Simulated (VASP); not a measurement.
# Ni (Fm-3m) in VASP: single point with PBE

Aim: the single point of Ni with PBE.

All numbers are computed with VASP 6.6.1; they aren't measurements. Logs are shortened: lines on timing, memory, paths and dates and some standing lists are left out, and cuts for length are marked.

## (1) The cell of the first run

It takes space group Fm-3m (No. 225, cubic). The conventional cell has a = 3.544 Å, b = 3.544 Å, c = 3.544 Å, α = 90.00°, β = 90.00°, γ = 90.00°. Ni (site symmetry m-3m) has 12 Ni at 2.51 Å within 3.3 Å.

## (2) Single point, PBE, collinear spin, ferromagnetic start

File INCAR:

```
SYSTEM = Ni
  PREC = Accurate
  ENCUT = 600
  EDIFF = 1E-6
  ISMEAR = 1
  SIGMA = 0.3
  LREAL = .FALSE.
  LASPH = .TRUE.
  NELM = 200
  ALGO = Normal
  ISIF = 2
  LWAVE = .FALSE.
  LCHARG = .FALSE.
  ISPIN = 2
  MAGMOM = 2
  LORBIT = 11
  LMAXMIX = 4
  GGA = PE
  NBANDS = 15
  GGA_COMPAT = .FALSE.
```

File KPOINTS:

```
regular mesh
0
G
  12 12 12
  0 0 0
```

File POSCAR:

```
Ni
1.0
    0.0000000000      1.7719500000      1.7719500000
    1.7719500000      0.0000000000      1.7719500000
    1.7719500000      1.7719500000      0.0000000000
Ni
1
Direct
    0.0000000000      0.0000000000      0.0000000000
```

Potentials or basis: VASP PAW PBE potentials, release 64 (Ni).

On the command line:

```console
$ cat potpaw_PBE.64/Ni/POTCAR > POTCAR
$ mpirun -np 1 vasp_std > vasp.out
```

OUTCAR:

```text
SYSTEM = Ni
   PREC = Accurate
   ENCUT = 600
   EDIFF = 1E-6
   ISMEAR = 1
   LREAL = .FALSE.
   LASPH = .TRUE.
   NELM = 200
   ISIF = 2
   ISPIN = 2
   LORBIT = 11
   GGA = PE

 ion  position               nearest neighbor table
   1  0.000  0.000  0.000-

  LATTYP: Found a face centered cubic cell.
 ALAT       =     3.5439000000

  Lattice vectors:

 A1 = (   0.0000000000,   1.7719500000,   1.7719500000)
 A2 = (   1.7719500000,   0.0000000000,   1.7719500000)
 A3 = (   1.7719500000,   1.7719500000,   0.0000000000)

Analysis of symmetry for initial positions (statically):
=====================================================================
 Subroutine PRICEL returns:
 Original cell was already a primitive cell.

 Routine SETGRP: Setting up the symmetry group for a
 face centered cubic supercell.

 Subroutine GETGRP returns: Found 48 space group operations
 (whereof 48 operations were pure point group operations)
 out of a pool of 48 trial point group operations.

The static configuration has the point symmetry O_h .

Analysis of symmetry for dynamics (positions and initial velocities):
=====================================================================
 Subroutine PRICEL returns:
 Original cell was already a primitive cell.

 Routine SETGRP: Setting up the symmetry group for a
 face centered cubic supercell.

 Subroutine GETGRP returns: Found 48 space group operations
 (whereof 48 operations were pure point group operations)
 out of a pool of 48 trial point group operations.

The dynamic configuration has the point symmetry O_h .

Analysis of structural, dynamic, and magnetic symmetry:
=====================================================================
 Subroutine PRICEL returns:
 Original cell was already a primitive cell.

 Routine SETGRP: Setting up the symmetry group for a
 face centered cubic supercell.

 Subroutine GETGRP returns: Found 48 space group operations
 (whereof 48 operations were pure point group operations)
 out of a pool of 48 trial point group operations.

The overall configuration has the point symmetry O_h .

 Subroutine INISYM returns: Found 48 space group operations
 (whereof 48 operations are pure point group operations),
 and found     1 'primitive' translations

----------------------------------------------------------------------------------------

                                     Primitive cell

  volume of cell :      11.1272

  direct lattice vectors                    reciprocal lattice vectors
     0.000000000  1.771950000  1.771950000    -0.282175005  0.282175005  0.282175005
     1.771950000  0.000000000  1.771950000     0.282175005 -0.282175005  0.282175005
     1.771950000  1.771950000  0.000000000     0.282175005  0.282175005 -0.282175005

  length of vectors
     2.505915722  2.505915722  2.505915722     0.488741445  0.488741445  0.488741445

  position of ions in fractional coordinates (direct lattice)
     0.000000000  0.000000000  0.000000000

  ion indices of the primitive-cell ions
   primitive index   ion index
                 1           1

----------------------------------------------------------------------------------------

 KPOINTS: regular mesh

Automatic generation of k-mesh.
 Grid dimensions read from file:
 generate k-points for:   12   12   12

 Generating k-lattice:

  Cartesian coordinates                     Fractional coordinates (reciprocal lattice)
    -0.023514584  0.023514584  0.023514584     0.083333333  0.000000000  0.000000000
     0.023514584 -0.023514584  0.023514584     0.000000000  0.083333333  0.000000000
     0.023514584  0.023514584 -0.023514584     0.000000000  0.000000000  0.083333333

  Length of vectors
     0.040728454  0.040728454  0.040728454

  Shift w.r.t. Gamma in fractional coordinates (k-lattice)
     0.000000000  0.000000000  0.000000000

 Subroutine IBZKPT returns following result:
 ===========================================

 Found     72 irreducible k-points:

 Following reciprocal coordinates:
            Coordinates               Weight
  0.000000  0.000000  0.000000      1.000000
  0.083333  0.000000  0.000000      8.000000
  0.166667  0.000000  0.000000      8.000000
  0.250000  0.000000  0.000000      8.000000
  0.333333  0.000000  0.000000      8.000000
  0.416667  0.000000  0.000000      8.000000
[... 16 lines left out ...]
  0.500000  0.166667  0.000000     24.000000
 -0.416667  0.166667  0.000000     24.000000
 [... further k-points ...]
   k-points           NKPTS =     72   k-points in BZ     NKDIM =     72   number of bands    NBANDS=     15
   number of dos      NEDOS =    301   number of ions     NIONS =      1
   total plane-waves  NPLWV =   8000
   dimension x,y,z NGX =    20 NGY =   20 NGZ =   20
   dimension x,y,z NGXF=    40 NGYF=   40 NGZF=   40
   ions per type =               1
   NGX,Y,Z   is equivalent  to a cutoff of  13.27, 13.27, 13.27 a.u.
   NGXF,Y,Z  is equivalent  to a cutoff of  26.54, 26.54, 26.54 a.u.
 SYSTEM =  Ni
   PREC   = accura    normal or accurate (medium, high low for compatibility)
   ISTART =      0    job   : 0-new  1-cont  2-samecut
   ICHARG =      2    charge: 1-file 2-atom 10-const
   ISPIN  =      2    spin polarized calculation?
   LNONCOLLINEAR =      F non collinear calculations
   LSORBIT =      F    spin-orbit coupling
   LASPH  =      T    aspherical Exc in radial PAW
   ENCUT  =  600.0 eV  44.10 Ry    6.64 a.u.   5.00  5.00  5.00*2*pi/ulx,y,z
   NELM   =    200;   NELMIN=  2; NELMDL= -5     # of ELM steps
   EDIFF  = 0.1E-05   stopping-criterion for ELM
   LREAL  =      F    real-space projection
   EDIFFG = 0.1E-04   stopping-criterion for IOM
   NSW    =      0    number of steps for IOM
   IBRION =     -1    ionic relax: 0-MD 1-quasi-New 2-CG
   NFREE  =      0    steps in history (QN), initial steepest desc. (CG)
   ISIF   =      2    stress and relaxation
   ISYM   =      2    0-nonsym 1-usesym 2-fastsym
   POTIM  = 0.5000    time-step for ionic-motion
   TEBEG  =    0.0;   TEEND  =   0.0 temperature during run
   PSTRESS=    0.0 pullay stress
   NELECT =      10.0000    total number of electrons
   NUPDOWN=      -1.0000    fix difference up-down
   EMIN   =  10.00;   EMAX   =-10.00  energy-range for DOS
   EFERMI =   0.00;   METHOD = LEGACY
   ISMEAR =     1;   SIGMA  =   0.30  broadening in eV -4-tet -1-fermi 0-gaus
   EFERMI_NEDOS =   21; number of points for ismear=-14 and -15
   IALGO  =     38    algorithm
   IMIX   =      4    mixing-type and parameters
     AMIX     =   0.40;   BMIX     =  1.00
     AMIX_MAG =   1.60;   BMIX_MAG =  1.00
  volume/ion in A,a.u.               =      11.13        75.09
  Fermi-wavevector in a.u.,A,eV,Ry     =   1.579841  2.985467 33.958747  2.495897
  Thomas-Fermi vector in A             =   2.680159
   LORBIT       =     11    0 simple, 1 ext, 2 COOP (PROOUT), +10 PAW based schemes
   GGA     = PE    functional components
   LHFCALC =     F    Hartree Fock is set to
   AEXX    =    0.0000 exact exchange contribution
   IVDW    =     0    specifies the selected vdW correction
   LEPSILON=     F    determine dielectric tensor
   LRPA    =     F    only Hartree local field effects (RPA)
 spin polarized calculation
 Methfessel and Paxton  Order N= 1 SIGMA  =   0.30
  energy-cutoff  :      600.00
  volume of cell :       11.13
 maximum number of plane-waves:       388
   NGX =  9   NGY =  9   NGZ =  9

 number of electron      10.0000009 magnetization       0.6625909

 Free energy of the ion-electron system (eV)
  ---------------------------------------------------
  ext. energy  EPLUGINS =         0.00000000
  ---------------------------------------------------
  free energy    TOTEN  =        -5.46795069 eV

  energy without entropy =       -5.46194934  energy(sigma->0) =       -5.46595024

 E-fermi :   9.0478     XC(G=0): -13.1239

 val. band max:        9.0389931648   @ k =  -0.3333   0.2500   0.0833
 cond. band min:       9.0500615999   @ k =  -0.1667   0.1667   0.0000
 fundamental gap:      0.0110684351
 Fermi energy:         9.0477505079

 spin component 1

 k-point     1 :       0.0000    0.0000    0.0000
  band No.  band energies     occupation
      1       0.2081      1.00000
      2       6.6588      1.00000
      3       6.6588      1.00000
      4       6.6588      1.00000
      5       7.7993      1.00000
      6       7.7993      1.00000
      7      32.6001      0.00000
      8      36.2784      0.00000
      9      36.2784      0.00000
     10      36.2784      0.00000
     11      39.1444      0.00000
     12      39.1444      0.00000
     13      39.1444      0.00000
     14      42.1661      0.00000
     15      48.2060      0.00000
[... 397 lines left out ...]
 k-point    24 :      -0.4167    0.1667    0.0000
  band No.  band energies     occupation
      1       4.8701      1.00000
      2       6.3034      1.00000
      3       6.8702      1.00000
      4       7.0440      1.00000
      5       8.2949      1.00111
      6      11.1973     -0.00000
      7      15.0550      0.00000
      8      25.5572      0.00000
      9      30.2445      0.00000
     10      31.5012      0.00000
     11      40.5246      0.00000
     12      41.0436      0.00000
     13      47.8355      0.00000
     14      50.5162      0.00000
     15      51.7125      0.00000

 [... further k-points ...]

 spin component 2

 k-point     1 :       0.0000    0.0000    0.0000
  band No.  band energies     occupation
      1       0.1699      1.00000
      2       7.4523      1.00000
      3       7.4523      1.00000
      4       7.4523      1.00000
      5       8.4243      1.00616
      6       8.4243      1.00616
      7      32.4227      0.00000
      8      36.2633      0.00000
      9      36.2633      0.00000
     10      36.2633      0.00000
     11      39.2463      0.00000
     12      39.2463      0.00000
     13      39.2463      0.00000
     14      42.0373      0.00000
     15      48.4037      0.00000
[... 397 lines left out ...]
 k-point    24 :      -0.4167    0.1667    0.0000
  band No.  band energies     occupation
      1       5.3594      1.00000
      2       6.7896      1.00000
      3       7.4426      1.00000
      4       7.6970      1.00000
      5       9.1044      0.34337
      6      11.5236     -0.00000
      7      15.4221      0.00000
      8      25.6310      0.00000
      9      30.3208      0.00000
     10      31.4984      0.00000
     11      40.5643      0.00000
     12      41.0133      0.00000
     13      47.9272      0.00000
     14      50.6376      0.00000
     15      51.7951      0.00000

 [... further k-points ...]

------------------------ aborting loop because EDIFF is reached ----------------------------------------

  FORCE on cell =-STRESS in cart. coord.  units (eV):
  Direction    XX          YY          ZZ          XY          YZ          ZX
  --------------------------------------------------------------------------------------
  -------------------------------------------------------------------------------------
  Total       -0.2706263     -0.2706263     -0.2706263      0.0000000     -0.0000000      0.0000000
  in kB      -38.9669332    -38.9669332    -38.9669332      0.0000000     -0.0000000      0.0000000
  external PRESSURE =     -38.9669332 kB  Pullay stress =       0.0000000 kB

 VOLUME and BASIS-vectors are now :
 -----------------------------------------------------------------------------
  energy-cutoff  :      600.00
  volume of cell :       11.13
      direct lattice vectors                 reciprocal lattice vectors
     0.000000000  1.771950000  1.771950000    -0.282175005  0.282175005  0.282175005
     1.771950000  0.000000000  1.771950000     0.282175005 -0.282175005  0.282175005
     1.771950000  1.771950000  0.000000000     0.282175005  0.282175005 -0.282175005

 POSITION                                       TOTAL-FORCE (eV/Angst)
 -----------------------------------------------------------------------------------
      0.00000      0.00000      0.00000        -0.000000     -0.000000     -0.000000
 -----------------------------------------------------------------------------------
    total drift:                                0.000000      0.000000      0.000000

  FREE ENERGIE OF THE ION-ELECTRON SYSTEM (eV)
  ---------------------------------------------------
  free  energy   TOTEN  =        -5.4679506873 eV

  energy  without entropy=       -5.4619493439  energy(sigma->0) =       -5.46595024

 total charge

# of ion       s       p       d       tot
------------------------------------------
    1        0.489   0.479   8.303   9.270

 magnetization (x)

# of ion       s       p       d       tot
------------------------------------------
    1       -0.006  -0.026   0.709   0.677
```

It took 44 s on 1 thread of Intel Xeon 8481C, shared host; peak memory 0.14 GiB.

Results:

```yaml
Free_energy: -5.4680 eV
Pressure: -3.9 GPa
Net_moment: 0.66 μB per cell
Site_moments: Ni +0.68 μB
Valence_electrons_inside_the_program's_atomic_spheres: Ni 9.27
```

Caveat: the cell stands under tension.
